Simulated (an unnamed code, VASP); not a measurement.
SrAgI3: VASP beside the unnamed code

```xyz
5
Lattice="5.8042 0.0000 0.0000 0.0000 5.8042 0.0000 0.0000 0.0000 5.8042" Properties=species:S:1:pos:R:3 pbc="T T T"
Sr    0.0000    0.0000    0.0000
Ag    2.9021    2.9021    2.9021
I     2.9021    2.9021    0.0000
I     0.0000    2.9021    2.9021
I     2.9021    0.0000    2.9021
```

Change from the starting cell: species swapped into the PrCrO3 type (Pm-3m, No. 221).

Alike in both runs: task relaxation of cell and atoms; functional PBE; k mesh 8 × 8 × 8; occupations gaussian, width 0.1 eV; no spin polarisation.

|  | VASP | unnamed code |
| --- | --- | --- |
| version | VASP 6.6.1 | unnamed code |
| potentials or method | VASP PAW PBE potentials, release 64 (Sr_sv, Ag, I) | scalar-relativistic, plane waves, PAW |
| plane-wave cutoff (eV) | 600 | 420 |
| valence electrons in the cell | 42 | 80 |

```tsv
	VASP	unnamed code	unnamed code less VASP
gap on the k mesh at the Fermi level, each at its own relaxed structure (eV)	none	none	-
relaxed volume (Å³/atom)	39.21	39.20	-0.011
relaxed length of the cell vector where the two differ most in proportion (Å)	5.809	5.809	-0.0005
```

A gap of «none» marks a metal or a gap that the smearing closes. VASP's potentials hold 42 valence electrons a cell and the unnamed code's 80, so a difference there can come from the potentials and not from the codes.

Spin-orbit coupling is off throughout.

Run times:

|  | VASP | unnamed code |
| --- | --- | --- |
| wall time | not given | 85 s |
| run on | 1 core | 1 thread |
| processor | Intel Xeon 8259CL | Intel Xeon Platinum 8259CL (Skylake/Cascade Lake) |
| launch command | `mpirun -np 1 vasp_std > vasp.out` | `dft run input.yaml --threads 1 --pin off --max-ram 2560MiB --backend cpu --events-out ev --progress --plain --runs-dir out` |

Each run was timed once on a shared host, so it is rough. The unnamed code's time covers its whole relaxation, of 3 steps. The unnamed code was a development build.
